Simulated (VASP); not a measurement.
Write the native input for VASP 6.6.1 that does the following.

| Item | Value |
| --- | --- |
| Task | single point |
| Functional | PBEsol |
| Dispersion | D4 |
| Potentials or basis | VASP PAW PBE potentials, release 64 (S, Ta_pv, W_sv, Se) |
| Cutoff | 400 eV |
| k mesh | 12 × 12 × 1 |
| Occupations | gaussian, width 0.04 eV |
| Spin | no spin polarisation |
| Dipole correction | yes |
| Further INCAR settings | ALGO = Normal; EDIFF = 1e-06; NBANDS = 34; NELMDL = -8 |

The structure of TaWSeS3 (an interface model) lies in POSCAR:

```
TaWSeS3
1.0
    3.2376259060      0.0000000000      0.0000000000
   -1.6188129530      2.8038662825      0.0000000000
    0.0000000000      0.0000000000     24.5200000000
S Ta W Se
3 1 1 1
Direct
    0.6666666667      0.3333333333      0.3011965853
    0.6666666667      0.3333333333      0.4296545923
    0.6666666667      0.3333333333      0.5676819477
    0.3333333333      0.6666666667      0.3656248393
    0.3333333333      0.6666666667      0.6295080679
    0.6666666667      0.3333333333      0.6985851910
```

One way to write it, as run:

INCAR

```
PREC = Accurate
ENCUT = 400
EDIFF = 1E-6
ISMEAR = 0
SIGMA = 0.04
LREAL = F
LASPH = T
NELM = 120
ALGO = Normal
ISIF = 2
LWAVE = F
LCHARG = F
LDIPOL = T
IDIPOL = 3
DIPOL = 0.5 0.5 0.499
GGA = PS
IVDW = 13
NBANDS = 34
GGA_COMPAT = F
NELMDL = -8
```

KPOINTS

```
regular mesh
0
Gamma
  12 12 1
```

Potentials or basis: VASP PAW PBE potentials, release 64 (S, Ta_pv, W_sv, Se).

Command:

```sh
$ cat potpaw_PBE.64/S/POTCAR potpaw_PBE.64/Ta_pv/POTCAR potpaw_PBE.64/W_sv/POTCAR potpaw_PBE.64/Se/POTCAR > POTCAR
$ mpirun -np 1 vasp_std > vasp.out
```

It gave:

| Property | Result |
| --- | --- |
| Largest force | 0.058 eV/Å |
| Band gap on the k mesh | zero (an odd number of electrons rules out a gap without spin polarisation) |
| Dispersion energy per atom | -0.184 eV |

Caveat: the PAW data sets were made with another functional, which shifts forces and pressure a little; spin-orbit coupling is left out, which moves the levels of the heavy elements; an odd number of electrons without spin polarisation forces a metal; a magnetic or distorted state may lie lower.

It took 4.4 min on 1 thread of Intel Xeon 8481C, with other jobs on the host, peak memory 0.36 GiB.
